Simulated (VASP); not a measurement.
Set up this calculation in VASP 6.6.1, as the native input.

* Task: single point
* Functional: LDA
* Potentials or basis: VASP PAW LDA potentials, release 64 (Mg_sv, O)
* Cutoff: 840 eV
* k mesh: 6 × 6 × 6
* Occupations: gaussian, width 0.05 eV
* Spin: no spin polarisation
* Dipole correction: no
* Further INCAR settings: ALGO = Normal; EDIFF = 1e-06; NBANDS = 42

The structure of MgO lies in POSCAR:

```
MgO
1.0
    4.1607146133      0.0000000000      0.0000000000
    0.0000000000     -4.1607146133      0.0000000000
    0.0000000000      0.0000000000     -4.1607146133
Mg O
4 4
Direct
   -0.0883731667      1.0883731667      1.0499914124
    0.5000000000      0.5000000000      1.0000000000
    0.5000000000      1.0000000000      0.5000000000
    0.0000000000      0.5000000000      0.5000000000
    0.5000000000      0.0000000000      0.0000000000
    0.0000000000      0.5000000000      0.0000000000
    0.0000000000      0.0000000000      0.5000000000
    0.5000000000      0.5000000000      0.5000000000
```

This cell differs from its parent crystal: atom 1 (Mg) moved by -0.520 Å along [1 1 0] and -0.208 Å along [0 0 1].

These files were run (other wordings do the same):

INCAR

```
SYSTEM = MgO
PREC = Accurate ; ENCUT = 840
EDIFF = 1E-6 ; ISMEAR = 0
SIGMA = 0.05 ; LREAL = .False.
LASPH = .True. ; NELM = 120
ALGO = Normal ; ISIF = 2
LWAVE = .False. ; LCHARG = .True.
LELF = .True. ; LVHAR = .True.
NBANDS = 42 ; GGA_COMPAT = .False.
```

KPOINTS

```
Automatic mesh
0
Gamma
  6 6 6
  0 0 0
```

Potentials or basis: VASP PAW LDA potentials, release 64 (Mg_sv, O).

Command:

```console
$ cat potpaw_LDA.64/Mg_sv/POTCAR potpaw_LDA.64/O/POTCAR > POTCAR
$ mpirun -np 1 vasp_std > vasp.out
```

Results of the run:

```yaml
Pressure: 10.3 GPa
Largest_force: 6.796 eV/Å
Band_gap_on_the_k_mesh: 4.92 eV
```

Caveat: the cell differs from its parent crystal (atom 1 (Mg) moved by -0.520 Å along [1 1 0] and -0.208 Å along [0 0 1]); the stress differs along the axes, from 4 to 13 GPa; forces of over 1 eV/Å act on the atoms, so gaps and moduli don't describe the material at rest.

Run time: 3.4 min on 1 thread of AMD EPYC 9R45 96-Core Processor (Zen 5) (shared host), peak memory 0.37 GiB.
